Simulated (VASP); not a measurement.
Wanted: the native input for a VASP 6.6.1 run.

```yaml
Task: single point
Functional: PBE0
Potentials_or_basis: VASP PAW PBE potentials, release 64 (Na_pv, F)
Cutoff: 520 eV
k_mesh: 4 × 4 × 4
Occupations: fermi-dirac, width 0.1 eV
Spin: no spin polarisation
Dipole_correction: no
Grid_for_exact_exchange_PRECFOCK: Normal
Further_INCAR_settings: ALGO = Normal; EDIFF = 1e-06; NBANDS = 14
Share_of_exact_exchange: 0.25
```

NaF:

```
Na F
1.0
     0.00000    2.57953    2.57953
     2.57953    0.00000    2.57953
     2.57953    2.57953    0.00000
Na F
1 1
Direct
  0.00000 0.00000 0.00000
  0.50000 0.50000 0.50000
```

One way to write it, as run:

POSCAR

```
NaF
1.0
    0.0000000000      2.5795300000      2.5795300000
    2.5795300000      0.0000000000      2.5795300000
    2.5795300000      2.5795300000      0.0000000000
Na F
1 1
Direct
    0.0000000000      0.0000000000      0.0000000000
    0.5000000000      0.5000000000      0.5000000000
```

INCAR.step1

```
PREC = Accurate ; ENCUT = 520
EDIFF = 1E-5 ; ISMEAR = -1
SIGMA = 0.1 ; LREAL = False
LASPH = True ; NELM = 120
ALGO = Normal ; ISIF = 2
LWAVE = True ; GGA = PE
NBANDS = 14 ; GGA_COMPAT = False
```

INCAR.step2

```
PREC = Accurate ; ENCUT = 520
EDIFF = 1E-6 ; ISMEAR = -1
SIGMA = 0.1 ; LREAL = False
LASPH = True ; NELM = 120
ALGO = Normal ; ISIF = 2
LWAVE = False ; LCHARG = True
GGA = PE ; LHFCALC = True
AEXX = 0.25 ; PRECFOCK = Normal
LELF = True ; LVHAR = True
ISTART = 1 ; NBANDS = 14
GGA_COMPAT = False
```

KPOINTS

```
Automatic mesh
0
Gamma
  4 4 4
```

Potentials or basis: VASP PAW PBE potentials, release 64 (Na_pv, F).

Run with:

```sh
$ cat potpaw_PBE.64/Na_pv/POTCAR potpaw_PBE.64/F/POTCAR > POTCAR
$ cp INCAR.step1 INCAR
$ mpirun -np 1 vasp_std > vasp.out
$ cp INCAR.step2 INCAR
$ mpirun -np 1 vasp_std > vasp.out
```

It gave:

```
Pressure               : -7.8 GPa
Band gap on the k mesh : 7.65 eV
```

Caveat: the k points lie up to 0.53 Å⁻¹ apart; the PAW data sets were made with another functional, which shifts forces and pressure a little.

Wall time 3.3 min on 1 thread of Intel Xeon 8481C, with other jobs on the host, peak memory 0.16 GiB.
